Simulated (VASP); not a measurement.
# HfPtSe2S2 (an interface model) in VASP: single point with PBE

Aim: the single point of HfPtSe2S2 (an interface model) with PBE.

Program: VASP 6.6.1. These are calculated values, not measurements. Logs are shortened: lines on timing, memory, paths and dates and some standing lists are left out, and cuts for length are marked.

### 1 The cell of the first run

The cell holds layers of an interface, 6 atoms: a = 3.700 Å, b = 3.700 Å, c = 24.100 Å, α = 90.00°, β = 90.00°, γ = 120.00°.

### 2 Single point, PBE

Contents of INCAR:

```
SYSTEM = HfPtSe2S2
PREC = Accurate
ENCUT = 400
EDIFF = 1E-6
ISMEAR = 0
SIGMA = 0.04
LREAL = .False.
LASPH = .True.
NELM = 120
ALGO = Normal
ISIF = 2
LWAVE = .False.
LCHARG = .True.
LDIPOL = .True.
IDIPOL = 3
DIPOL = 0.5 0.5 0.503
GGA = PE
LELF = .True.
LVHAR = .True.
LVACPOTAV = .True.
NBANDS = 31
GGA_COMPAT = .False.
NELMDL = -8
```

Contents of KPOINTS:

```
Automatic mesh
0
Gamma
  12 12 1
  0 0 0
```

Contents of POSCAR:

```
HfPtSe2S2
1.0
    3.7001365492      0.0000000000      0.0000000000
   -1.8500682746      3.2044122491      0.0000000000
    0.0000000000      0.0000000000     24.1000000000
S Hf Se Pt
2 1 2 1
Direct
    0.3333333333      0.6666666667      0.3013577987
    0.6666666667      0.3333333333      0.4195699746
    0.0000000000      0.0000000000      0.3604555456
    0.0000000000      0.0000000000      0.5895460403
    0.3333333333      0.6666666667      0.7003249390
    0.6666666667      0.3333333333      0.6449282744
```

Potentials or basis: VASP PAW PBE potentials, release 64 (S, Hf_pv, Se, Pt).

On the command line:

```
cat potpaw_PBE.64/S/POTCAR potpaw_PBE.64/Hf_pv/POTCAR potpaw_PBE.64/Se/POTCAR potpaw_PBE.64/Pt/POTCAR > POTCAR
mpirun -np 1 vasp_std > vasp.out
```

OUTCAR:

```text
SYSTEM = HfPtSe2S2
   PREC = Accurate
   ENCUT = 400
   EDIFF = 1E-6
   ISMEAR = 0
   LREAL = .False.
   LASPH = .True.
   NELM = 120
   ISIF = 2
   GGA = PE
   NELMDL = -8

 ion  position               nearest neighbor table
   1  0.333  0.667  0.301-   3 2.57   3 2.57   3 2.57
   2  0.667  0.333  0.420-   3 2.57   3 2.57   3 2.57
   3  0.000  0.000  0.360-   1 2.57   1 2.57   1 2.57   2 2.57   2 2.57   2 2.57
   4  0.000  0.000  0.590-   6 2.52   6 2.52   6 2.52
   5  0.333  0.667  0.700-   6 2.52   6 2.52   6 2.52
   6  0.667  0.333  0.645-   4 2.52   4 2.52   4 2.52   5 2.52   5 2.52   5 2.52

  LATTYP: Found a hexagonal cell.
 ALAT       =     3.7001365492
 C/A-ratio  =     6.5132731399

  Lattice vectors:

 A1 = (   3.7001365492,   0.0000000000,   0.0000000000)
 A2 = (  -1.8500682746,   3.2044122491,   0.0000000000)
 A3 = (   0.0000000000,   0.0000000000,  24.1000000000)

Analysis of symmetry for initial positions (statically):
=====================================================================
 Subroutine PRICEL returns:
 Original cell was already a primitive cell.

 Routine SETGRP: Setting up the symmetry group for a
 hexagonal supercell.

 Subroutine GETGRP returns: Found  6 space group operations
 (whereof  6 operations were pure point group operations)
 out of a pool of 24 trial point group operations.

The static configuration has the point symmetry C_3v.

Analysis of symmetry for dynamics (positions and initial velocities):
=====================================================================
 Subroutine PRICEL returns:
 Original cell was already a primitive cell.

 Routine SETGRP: Setting up the symmetry group for a
 hexagonal supercell.

 Subroutine GETGRP returns: Found  6 space group operations
 (whereof  6 operations were pure point group operations)
 out of a pool of 24 trial point group operations.

The dynamic configuration has the point symmetry C_3v.

 Subroutine INISYM returns: Found  6 space group operations
 (whereof  6 operations are pure point group operations),
 and found     1 'primitive' translations

----------------------------------------------------------------------------------------

                                     Primitive cell

  volume of cell :     285.7480

  direct lattice vectors                    reciprocal lattice vectors
     3.700136549  0.000000000  0.000000000     0.270260296  0.156034855  0.000000000
    -1.850068275  3.204412249  0.000000000     0.000000000  0.312069710  0.000000000
     0.000000000  0.000000000 24.100000000     0.000000000  0.000000000  0.041493776

  length of vectors
     3.700136549  3.700136549 24.100000000     0.312069710  0.312069710  0.041493776

  position of ions in fractional coordinates (direct lattice)
     0.333333333  0.666666667  0.301357799
     0.666666667  0.333333333  0.419569975
     0.000000000  0.000000000  0.360455546
     0.000000000  0.000000000  0.589546040
     0.333333333  0.666666667  0.700324939
     0.666666667  0.333333333  0.644928274

  ion indices of the primitive-cell ions
   primitive index   ion index
                 1           1
                 2           2
                 3           3
                 4           4
                 5           5
                 6           6

----------------------------------------------------------------------------------------

 KPOINTS: Automatic mesh

Automatic generation of k-mesh.
 Grid dimensions read from file:
 generate k-points for:   12   12    1

 Generating k-lattice:

  Cartesian coordinates                     Fractional coordinates (reciprocal lattice)
     0.022521691  0.013002905  0.000000000     0.083333333 -0.000000000  0.000000000
     0.000000000  0.026005809  0.000000000     0.000000000  0.083333333  0.000000000
     0.000000000  0.000000000  0.041493776     0.000000000  0.000000000  1.000000000

  Length of vectors
     0.026005809  0.026005809  0.041493776

  Shift w.r.t. Gamma in fractional coordinates (k-lattice)
     0.000000000  0.000000000  0.000000000

 Subroutine IBZKPT returns following result:
 ===========================================

 Found     19 irreducible k-points:

 Following reciprocal coordinates:
            Coordinates               Weight
  0.000000  0.000000  0.000000      1.000000
  0.083333 -0.000000  0.000000      6.000000
  0.166667 -0.000000  0.000000      6.000000
  0.250000  0.000000  0.000000      6.000000
  0.333333 -0.000000  0.000000      6.000000
  0.416667 -0.000000  0.000000      6.000000
[... 11 lines left out ...]
  0.333333  0.250000  0.000000     12.000000
  0.333333  0.333333  0.000000      2.000000
   k-points           NKPTS =     19   k-points in BZ     NKDIM =     19   number of bands    NBANDS=     31
   number of dos      NEDOS =    301   number of ions     NIONS =      6
   total plane-waves  NPLWV =  92160
   dimension x,y,z NGX =    24 NGY =   24 NGZ =  160
   dimension x,y,z NGXF=    48 NGYF=   48 NGZF=  320
   ions per type =               2   1   2   1
   NGX,Y,Z   is equivalent  to a cutoff of  10.78, 10.78, 11.04 a.u.
   NGXF,Y,Z  is equivalent  to a cutoff of  21.57, 21.57, 22.07 a.u.
 SYSTEM =  HfPtSe2S2
   PREC   = accura    normal or accurate (medium, high low for compatibility)
   ISTART =      0    job   : 0-new  1-cont  2-samecut
   ICHARG =      2    charge: 1-file 2-atom 10-const
   ISPIN  =      1    spin polarized calculation?
   LNONCOLLINEAR =      F non collinear calculations
   LSORBIT =      F    spin-orbit coupling
   LASPH  =      T    aspherical Exc in radial PAW
   ENCUT  =  400.0 eV  29.40 Ry    5.42 a.u.   6.03  6.03 39.30*2*pi/ulx,y,z
   NELM   =    120;   NELMIN=  2; NELMDL= -8     # of ELM steps
   EDIFF  = 0.1E-05   stopping-criterion for ELM
   LREAL  =      F    real-space projection
   EDIFFG = 0.1E-04   stopping-criterion for IOM
   NSW    =      0    number of steps for IOM
   IBRION =     -1    ionic relax: 0-MD 1-quasi-New 2-CG
   NFREE  =      0    steps in history (QN), initial steepest desc. (CG)
   ISIF   =      2    stress and relaxation
   ISYM   =      2    0-nonsym 1-usesym 2-fastsym
   POTIM  = 0.5000    time-step for ionic-motion
   TEBEG  =    0.0;   TEEND  =   0.0 temperature during run
   PSTRESS=    0.0 pullay stress
   NELECT =      44.0000    total number of electrons
   NUPDOWN=      -1.0000    fix difference up-down
   EMIN   =  10.00;   EMAX   =-10.00  energy-range for DOS
   EFERMI =   0.00;   METHOD = LEGACY
   ISMEAR =     0;   SIGMA  =   0.04  broadening in eV -4-tet -1-fermi 0-gaus
   EFERMI_NEDOS =   21; number of points for ismear=-14 and -15
   IALGO  =     38    algorithm
   IMIX   =      4    mixing-type and parameters
     AMIX     =   0.40;   BMIX     =  1.00
     AMIX_MAG =   1.60;   BMIX_MAG =  1.00
  volume/ion in A,a.u.               =      47.62       321.39
  Fermi-wavevector in a.u.,A,eV,Ry     =   0.877468  1.658174 10.475809  0.769950
  Thomas-Fermi vector in A             =   1.997421
   LORBIT       =      0    0 simple, 1 ext, 2 COOP (PROOUT), +10 PAW based schemes
   GGA     = PE    functional components
   LHFCALC =     F    Hartree Fock is set to
   AEXX    =    0.0000 exact exchange contribution
   IVDW    =     0    specifies the selected vdW correction
   LEPSILON=     F    determine dielectric tensor
   LRPA    =     F    only Hartree local field effects (RPA)
 non-spin polarized calculation
 Gauss-broadening in eV      SIGMA  =   0.04
  energy-cutoff  :      400.00
  volume of cell :      285.75
 maximum number of plane-waves:      5246
   NGX = 13   NGY = 13   NGZ = 79

 dipolmoment           0.000000      0.000000      0.001150 electrons x Angstroem

 number of electron      43.9999996 magnetization

 dipolmoment           0.000000      0.000000     -0.001200 electrons x Angstroem

 Free energy of the ion-electron system (eV)
  ---------------------------------------------------
  ext. energy  EPLUGINS =         0.00000000
  ---------------------------------------------------
  free energy    TOTEN  =       -37.19842227 eV

  energy without entropy =      -37.19842227  energy(sigma->0) =      -37.19842227

 E-fermi :  -0.7773     XC(G=0):  -5.2257

 val. band max:       -1.0149270068   @ k =   0.0833  -0.0000   0.0000
 cond. band min:      -0.4142912656   @ k =   0.5000   0.0000   0.0000
 fundamental gap:      0.6006357412
 Fermi energy:        -0.7773457198

 k-point     1 :       0.0000    0.0000    0.0000
  band No.  band energies     occupation
      1     -32.5773      2.00000
      2     -32.4694      2.00000
      3     -32.4694      2.00000
      4     -15.0657      2.00000
      5     -14.4849      2.00000
      6     -13.3368      2.00000
[... 23 lines left out ...]
     30       3.9024      0.00000
     31       3.9038      0.00000

 k-point     2 :       0.0833   -0.0000    0.0000
  band No.  band energies     occupation
      1     -32.5753      2.00000
      2     -32.4799      2.00000
      3     -32.4718      2.00000
      4     -14.9906      2.00000
      5     -14.4105      2.00000
      6     -13.3386      2.00000
[... 23 lines left out ...]
     30       3.8499      0.00000
     31       4.0381      0.00000

 k-point     3 :       0.1667   -0.0000    0.0000
  band No.  band energies     occupation
      1     -32.5700      2.00000
      2     -32.5085      2.00000
      3     -32.4782      2.00000
      4     -14.7748      2.00000
      5     -14.2010      2.00000
      6     -13.3449      2.00000
[... 23 lines left out ...]
     30       4.2948      0.00000
     31       4.5068      0.00000

 k-point     4 :       0.2500    0.0000    0.0000
  band No.  band energies     occupation
      1     -32.5630      2.00000
      2     -32.5468      2.00000
      3     -32.4871      2.00000
      4     -14.4495      2.00000
      5     -13.9013      2.00000
      6     -13.3567      2.00000
[... 465 lines left out ...]
     30       4.9797      0.00000
     31       5.7905      0.00000

 k-point    18 :       0.3333    0.2500    0.0000
  band No.  band energies     occupation
      1     -32.5955      2.00000
      2     -32.5510      2.00000
      3     -32.5448      2.00000
      4     -13.4727      2.00000
      5     -13.4033      2.00000
      6     -13.1970      2.00000
[... 23 lines left out ...]
     30       4.8640      0.00000
     31       5.9402      0.00000

 k-point    19 :       0.3333    0.3333    0.0000
  band No.  band energies     occupation
      1     -32.5763      2.00000
      2     -32.5763      2.00000
      3     -32.5442      2.00000
      4     -13.4078      2.00000
      5     -13.4057      2.00000
      6     -13.1227      2.00000
[... 23 lines left out ...]
     30       4.9646      0.00000
     31       6.0659      0.00000

------------------------ aborting loop because EDIFF is reached ----------------------------------------

  FORCE on cell =-STRESS in cart. coord.  units (eV):
  Direction    XX          YY          ZZ          XY          YZ          ZX
  --------------------------------------------------------------------------------------
  -------------------------------------------------------------------------------------
  Total       -0.2735363     -0.2735363     -0.2294667      0.0000000      0.0000000     -0.0000000
  in kB       -1.5337066     -1.5337066     -1.2866102      0.0000000      0.0000000     -0.0000000
  external PRESSURE =      -1.4513411 kB  Pullay stress =       0.0000000 kB

 VOLUME and BASIS-vectors are now :
 -----------------------------------------------------------------------------
  energy-cutoff  :      400.00
  volume of cell :      285.75
      direct lattice vectors                 reciprocal lattice vectors
     3.700136549  0.000000000  0.000000000     0.270260296  0.156034855  0.000000000
    -1.850068275  3.204412249  0.000000000     0.000000000  0.312069710  0.000000000
     0.000000000  0.000000000 24.100000000     0.000000000  0.000000000  0.041493776

 POSITION                                       TOTAL-FORCE (eV/Angst)
 -----------------------------------------------------------------------------------
     -0.00000      2.13627      7.26272        -0.000000     -0.000000      0.063149
      1.85007      1.06814     10.11164         0.000000     -0.000000     -0.064485
      0.00000      0.00000      8.68698        -0.000000     -0.000000      0.000776
      0.00000      0.00000     14.20806         0.000000     -0.000000      0.000131
     -0.00000      2.13627     16.87783        -0.000000      0.000000      0.000264
      1.85007      1.06814     15.54277        -0.000000     -0.000000      0.000165
 -----------------------------------------------------------------------------------
    total drift:                               -0.000000      0.000000     -0.000591

  FREE ENERGIE OF THE ION-ELECTRON SYSTEM (eV)
  ---------------------------------------------------
  free  energy   TOTEN  =       -37.1984222692 eV

  energy  without entropy=      -37.1984222692  energy(sigma->0) =      -37.19842227

 vacuum level on the upper side and lower side of the slab         4.604         4.627
```

Wall time 3.9 min (1 thread of Intel Xeon (Emerald Rapids), shared host); peak memory 0.37 GiB.

Results:

| Quantity | Value |
| --- | --- |
| Free energy | -37.1984 eV |
| Largest force | 0.064 eV/Å |
| Band gap on the k mesh | 0.60 eV (least direct gap 1.23 eV) |

Forces in eV/Å, atoms in the order of the input:
```
S    0.000  0.000  0.063
S    0.000  0.000 -0.064
Hf   0.000  0.000  0.001
Se   0.000  0.000  0.000
Se   0.000  0.000  0.000
Pt   0.000  0.000  0.000
```

Caveat: spin-orbit coupling is left out, which moves the levels of the heavy elements.
